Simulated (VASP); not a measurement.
# LiNbO3 (R-3) in VASP: single point with LDA

Aim: the single point of LiNbO3 with LDA.

Program: VASP 6.6.1. These are calculated values, not measurements. Logs are shortened: lines on timing, memory, paths and dates and some standing lists are left out, and cuts for length are marked.

**1. The cell of the first run**

The structure is trigonal, space group R-3 (No. 148). The conventional cell has a = 5.146 Å, b = 5.146 Å, c = 13.859 Å, α = 90.00°, β = 90.00°, γ = 120.00°. Within 2.8 Å of Li (site symmetry 3) lie 6 O at 2.12 to 2.16 Å. Nb (site symmetry 3) has 6 O at 1.88 to 2.10 Å within 2.5 Å. O (site symmetry 1) has 2 Nb at 1.88 to 2.10 Å and 2 Li at 2.12 to 2.16 Å within 2.5 Å.

**2. Single point, LDA (mode 9 (256.5 1/cm) frozen in, largest displacement -0.030 Å)**

INCAR

```
  PREC = Accurate
  ENCUT = 520
  EDIFF = 1E-7
  ISMEAR = 0
  SIGMA = 0.05
  LREAL = False
  LASPH = True
  NELM = 100
  ALGO = Normal
  ISIF = 2
  LWAVE = False
  LCHARG = True
  GGA = CA
  LELF = True
  LVHAR = True
  NBANDS = 45
```

KPOINTS

```
regular mesh
0
Gamma
  6 6 6
```

POSCAR

```
LiNbO3
1.0
    2.5728411689      1.4854305414      4.6197937252
   -2.5728411689      1.4854305414      4.6197937252
    0.0000000000     -2.9708610829      4.6197937252
Li Nb O
2 2 6
Direct
    0.3545502027      0.3545502027      0.3545502027
    0.6454497973      0.6454497973      0.6454497973
    0.1442820226      0.1442820226      0.1442820226
    0.8557179774      0.8557179774      0.8557179774
    0.5604265991      0.9592889708      0.2182441776
    0.2182441776      0.5604265991      0.9592889708
    0.9592889708      0.2182441776      0.5604265991
    0.4395734009      0.0407110292      0.7817558224
    0.7817558224      0.4395734009      0.0407110292
    0.0407110292      0.7817558224      0.4395734009
```

Potentials or basis: VASP PAW LDA potentials, release 64 (Li_sv, Nb_sv, O).

Run with:

```bash
$ cat potpaw_LDA.64/Li_sv/POTCAR potpaw_LDA.64/Nb_sv/POTCAR potpaw_LDA.64/O/POTCAR > POTCAR
$ mpirun -np 1 vasp_std > vasp.out
```

OUTCAR:

```text
PREC = Accurate
   ENCUT = 520
   EDIFF = 1E-7
   ISMEAR = 0
   LREAL = False
   LASPH = True
   NELM = 100
   ISIF = 2
   GGA = CA

 ion  position               nearest neighbor table
   1  0.355  0.355  0.355-   9 2.12   8 2.12  10 2.12   7 2.16   6 2.16   5 2.16
   2  0.645  0.645  0.645-   6 2.12   5 2.12   7 2.12  10 2.16   9 2.16   8 2.16
   3  0.144  0.144  0.144-  10 1.88   8 1.88   9 1.88   6 2.10   7 2.10   5 2.10   4 3.03   4 3.03
                             4 3.03
   4  0.856  0.856  0.856-   7 1.88   5 1.88   6 1.88   9 2.10  10 2.10   8 2.10   3 3.03   3 3.03
                             3 3.03
   5  0.560  0.959  0.218-   4 1.88   3 2.10   2 2.12   1 2.16
   6  0.218  0.560  0.959-   4 1.88   3 2.10   2 2.12   1 2.16
   7  0.959  0.218  0.560-   4 1.88   3 2.10   2 2.12   1 2.16
   8  0.440  0.041  0.782-   3 1.88   4 2.10   1 2.12   2 2.16
   9  0.782  0.440  0.041-   3 1.88   4 2.10   1 2.12   2 2.16
  10  0.041  0.782  0.440-   3 1.88   4 2.10   1 2.12   2 2.16

  LATTYP: Found a trigonal (rhomboedric) cell.
 ALAT       =     5.4925867892
 COS(alpha) =     0.5611641569

  Lattice vectors:

 A1 = (   2.5728411689,   1.4854305414,   4.6197937252)
 A2 = (  -2.5728411689,   1.4854305414,   4.6197937252)
 A3 = (   0.0000000000,  -2.9708610829,   4.6197937252)

Analysis of symmetry for initial positions (statically):
=====================================================================
 Subroutine PRICEL returns:
 Original cell was already a primitive cell.

 Routine SETGRP: Setting up the symmetry group for a
 trigonal (rhombohedral) supercell.

 Subroutine GETGRP returns: Found  6 space group operations
 (whereof  6 operations were pure point group operations)
 out of a pool of 12 trial point group operations.

The static configuration has the point symmetry S_6 .

Analysis of symmetry for dynamics (positions and initial velocities):
=====================================================================
 Subroutine PRICEL returns:
 Original cell was already a primitive cell.

 Routine SETGRP: Setting up the symmetry group for a
 trigonal (rhombohedral) supercell.

 Subroutine GETGRP returns: Found  6 space group operations
 (whereof  6 operations were pure point group operations)
 out of a pool of 12 trial point group operations.

The dynamic configuration has the point symmetry S_6 .

 Subroutine INISYM returns: Found  6 space group operations
 (whereof  6 operations are pure point group operations),
[... 120 lines left out ...]
   POTIM  = 0.5000    time-step for ionic-motion
   TEBEG  =    0.0;   TEEND  =   0.0 temperature during run
   PSTRESS=    0.0 pullay stress
   NELECT =      68.0000    total number of electrons
   NUPDOWN=      -1.0000    fix difference up-down
   EMIN   =  10.00;   EMAX   =-10.00  energy-range for DOS
   EFERMI =   0.00;   METHOD = LEGACY
   ISMEAR =     0;   SIGMA  =   0.05  broadening in eV -4-tet -1-fermi 0-gaus
   EFERMI_NEDOS =   21; number of points for ismear=-14 and -15
   IALGO  =     38    algorithm
   IMIX   =      4    mixing-type and parameters
     AMIX     =   0.40;   BMIX     =  1.00
     AMIX_MAG =   1.60;   BMIX_MAG =  1.00
  volume/ion in A,a.u.               =      10.59        71.49
  Fermi-wavevector in a.u.,A,eV,Ry     =   1.412206  2.668683 27.134453  1.994326
  Thomas-Fermi vector in A             =   2.533979
   LORBIT       =      0    0 simple, 1 ext, 2 COOP (PROOUT), +10 PAW based schemes
   GGA     = CA    functional components
   LHFCALC =     F    Hartree Fock is set to
   AEXX    =    0.0000 exact exchange contribution
   IVDW    =     0    specifies the selected vdW correction
   LEPSILON=     F    determine dielectric tensor
   LRPA    =     F    only Hartree local field effects (RPA)
 non-spin polarized calculation
 Gauss-broadening in eV      SIGMA  =   0.05
  energy-cutoff  :      520.00
  volume of cell :      105.93
 maximum number of plane-waves:      2892
 NGX is ok and might be reduce to    42
   NGX = 21   NGY = 21   NGZ = 21

 number of electron      68.0000009 magnetization

 Free energy of the ion-electron system (eV)
  ---------------------------------------------------
  ext. energy  EPLUGINS =         0.00000000
  ---------------------------------------------------
  free energy    TOTEN  =       -87.17556515 eV

  energy without entropy =      -87.17556515  energy(sigma->0) =      -87.17556515

 E-fermi :   3.4848     XC(G=0): -11.2985

 val. band max:        3.1658196069   @ k =  -0.3333  -0.3333   0.1667
 cond. band min:       7.1092846405   @ k =  -0.3333   0.1667   0.1667
 fundamental gap:      3.9434650336
 Fermi energy:         3.4847972914

 k-point     1 :       0.0000    0.0000    0.0000
  band No.  band energies     occupation
      1     -50.4360      2.00000
      2     -50.3323      2.00000
      3     -38.0157      2.00000
      4     -38.0008      2.00000
      5     -27.1863      2.00000
      6     -27.1863      2.00000
[... 1141 lines left out ...]
     44      11.9984      0.00000
     45      12.1792      0.00000

 [... further k-points ...]

------------------------ aborting loop because EDIFF is reached ----------------------------------------

  FORCE on cell =-STRESS in cart. coord.  units (eV):
  Direction    XX          YY          ZZ          XY          YZ          ZX
  --------------------------------------------------------------------------------------
  -------------------------------------------------------------------------------------
  Total        0.4024468      0.4024468      0.1476711     -0.0000000     -0.0000000      0.0000000
  in kB        6.0866717      6.0866717      2.2334015     -0.0000002     -0.0000000      0.0000000
  external PRESSURE =       4.8022483 kB  Pullay stress =       0.0000000 kB

 VOLUME and BASIS-vectors are now :
 -----------------------------------------------------------------------------
  energy-cutoff  :      520.00
  volume of cell :      105.93
      direct lattice vectors                 reciprocal lattice vectors
     2.572841169  1.485430541  4.619793725     0.194337686  0.112200916  0.072153294
    -2.572841169  1.485430541  4.619793725    -0.194337686  0.112200916  0.072153294
     0.000000000 -2.970861083  4.619793725     0.000000000 -0.224401831  0.072153294

 POSITION                                       TOTAL-FORCE (eV/Angst)
 -----------------------------------------------------------------------------------
      0.00000     -0.00000      4.91385         0.000000     -0.000000      0.052369
      0.00000     -0.00000      8.94553         0.000000      0.000000     -0.052369
      0.00000     -0.00000      1.99966         0.000000      0.000000     -0.020766
      0.00000     -0.00000     11.85972         0.000000     -0.000000      0.020766
     -1.02621      1.60906      8.02902         0.012709     -0.072221      0.003420
     -0.88038     -1.69325      8.02902         0.056190      0.047117      0.003420
      1.90659      0.08419      8.02902        -0.068899      0.025104      0.003420
      1.02621     -1.60906      5.83037        -0.012709      0.072221     -0.003420
      0.88038      1.69325      5.83037        -0.056190     -0.047117     -0.003420
     -1.90659     -0.08419      5.83037         0.068899     -0.025104     -0.003420
 -----------------------------------------------------------------------------------
    total drift:                                0.000000     -0.000000      0.000000

  FREE ENERGIE OF THE ION-ELECTRON SYSTEM (eV)
  ---------------------------------------------------
  free  energy   TOTEN  =       -87.1755651534 eV

  energy  without entropy=      -87.1755651534  energy(sigma->0) =      -87.17556515
```

OSZICAR:

```text
N       E                     dE             d eps       ncg     rms          rms(c)
DAV:   1     0.770826570226E+03    0.77083E+03   -0.36392E+04  3608   0.160E+03
DAV:   2    -0.292739009620E+02   -0.80010E+03   -0.77130E+03  4804   0.585E+02
DAV:   3    -0.992227861086E+02   -0.69949E+02   -0.69516E+02  5928   0.158E+02
DAV:   4    -0.104238825815E+03   -0.50160E+01   -0.50026E+01  6680   0.328E+01
DAV:   5    -0.104575849874E+03   -0.33702E+00   -0.33692E+00  5416   0.706E+00    0.273E+01
DAV:   6    -0.876230859401E+02    0.16953E+02   -0.75284E+01  5376   0.549E+01    0.990E+00
DAV:   7    -0.872788247590E+02    0.34426E+00   -0.91382E+00  6096   0.186E+01    0.601E+00
DAV:   8    -0.871820864631E+02    0.96738E-01   -0.78164E-01  5856   0.611E+00    0.168E+00
DAV:   9    -0.871749954682E+02    0.70910E-02   -0.11607E-01  6080   0.251E+00    0.802E-01
DAV:  10    -0.871755531052E+02   -0.55764E-03   -0.21036E-02  4400   0.874E-01    0.973E-02
DAV:  11    -0.871755489011E+02    0.42041E-05   -0.19603E-03  5776   0.291E-01    0.462E-02
DAV:  12    -0.871755606612E+02   -0.11760E-04   -0.14126E-04  6280   0.823E-02    0.233E-02
DAV:  13    -0.871755655201E+02   -0.48589E-05   -0.11583E-05  5760   0.204E-02    0.589E-03
DAV:  14    -0.871755651353E+02    0.38481E-06   -0.24602E-06  6560   0.126E-02    0.105E-03
DAV:  15    -0.871755651534E+02   -0.18149E-07   -0.26438E-07  3715   0.270E-03
   1 F= -.87175565E+02 E0= -.87175565E+02  d E =-.165529E-20
```

stdout:

```text
POSCAR found type information on POSCAR LiNbO
 POSCAR found :  3 types and      10 ions
 scaLAPACK will be used
 LDA part: xc-table for (Slater(with rela. corr.)+CA(PZ))
 , standard interpolation
 POSCAR, INCAR and KPOINTS ok, starting setup
 FFT: planning ... GRIDC
 FFT: planning ... GRID_SOFT
 FFT: planning ... GRID
 WAVECAR not read
 entering main loop
```

It took 7.5 min on 1 thread of AMD EPYC 7R13, shared host; peak memory 0.28 GiB.

Results:

```yaml
Free_energy: -87.1756 eV
Largest_force: 0.073 eV/Å
Band_gap_on_the_k_mesh: 3.94 eV, indirect (least direct gap 3.96 eV)
```

Forces in eV/Å, atoms in the order of the input:
```
Li   0.000  0.000  0.052
Li   0.000  0.000 -0.052
Nb   0.000  0.000 -0.021
Nb   0.000  0.000  0.021
O    0.013 -0.072  0.003
O    0.056  0.047  0.003
O   -0.069  0.025  0.003
O   -0.013  0.072 -0.003
O   -0.056 -0.047 -0.003
O    0.069 -0.025 -0.003
```

Levels at points of the mesh, in eV from the valence-band top:
```tsv
k point	band 31	band 32	band 33	band 34	band 35	band 36	band 37	band 38
(0.00, 0.00, 0.00)	-0.45	-0.36	-0.23	-0.23	4.39	4.79	4.89	4.89
(0.50, 0.00, 0.00)	-0.40	-0.27	-0.19	-0.14	3.97	4.05	4.75	4.99
(0.50, 0.50, 0.00)	-0.42	-0.35	-0.24	-0.07	3.97	4.47	4.73	4.98
(0.50, 0.50, 0.50)	-0.37	-0.37	-0.35	-0.35	4.40	4.93	4.93	5.09
```

Caveat: the cell differs from its parent crystal (mode 9 (256.5 1/cm) frozen in, largest displacement -0.030 Å); the cutoff is under 1.25 times the usual one of these potentials, so pressure, stress and relaxed cells hold a basis-set (Pulay) error. A k mesh can miss the band edges.
